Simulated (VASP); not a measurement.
A run of VASP 6.6.1 is set up as follows.

The input INCAR:

```
PREC = Accurate
ENCUT = 500
EDIFF = 1E-7
ISMEAR = 0
SIGMA = 0.1
LREAL = F
LASPH = T
NELM = 120
ALGO = Normal
ISIF = 3
LWAVE = F
LCHARG = F
GGA = PE
IBRION = 2
NSW = 100
EDIFFG = -0.01
GGA_COMPAT = F
NELMIN = 4
```

KPOINTS

```
Automatic mesh
0
Gamma
  12 12 10
```

POSCAR

```
Ta2Si3
1.0
    5.1415340975      0.0000000000      0.0000000000
   -2.5707670487      4.4526991428      0.0000000000
    0.0000000000      0.0000000000      3.7613741519
Ta Si
2 3
Direct
    0.3333333333      0.6666666667      0.0000000000
    0.6666666667      0.3333333333      0.0000000000
    0.2815721516      0.2815721516      0.5000000000
    0.7184278484      0.0000000000      0.5000000000
    0.0000000000      0.7184278484      0.5000000000
```

Potentials or basis: VASP PAW PBE potentials, release 64 (Ta_pv, Si).

The run is started by

```bash
$ cat potpaw_PBE.64/Ta_pv/POTCAR potpaw_PBE.64/Si/POTCAR > POTCAR
$ mpirun -np 1 vasp_std > vasp.out
```

(1) Estimate the band gap on the k mesh.

(2) What does it give for the relaxed cell?

## Answers

(1) zero (bands 17 and 18 overlap by 0.63 eV).

(2) a = 5.174 Å, b = 5.174 Å, c = 3.718 Å, α = 90.00°, β = 90.00°, γ = 120.00°.

Caveat: spin-orbit coupling is left out, which moves the levels of the heavy elements.

The PBE cell relaxation behind this (5 atoms in its input) took 18 min of wall time on one MPI rank of virtual AMD Turin. The host was shared with other jobs, which can slow a run.
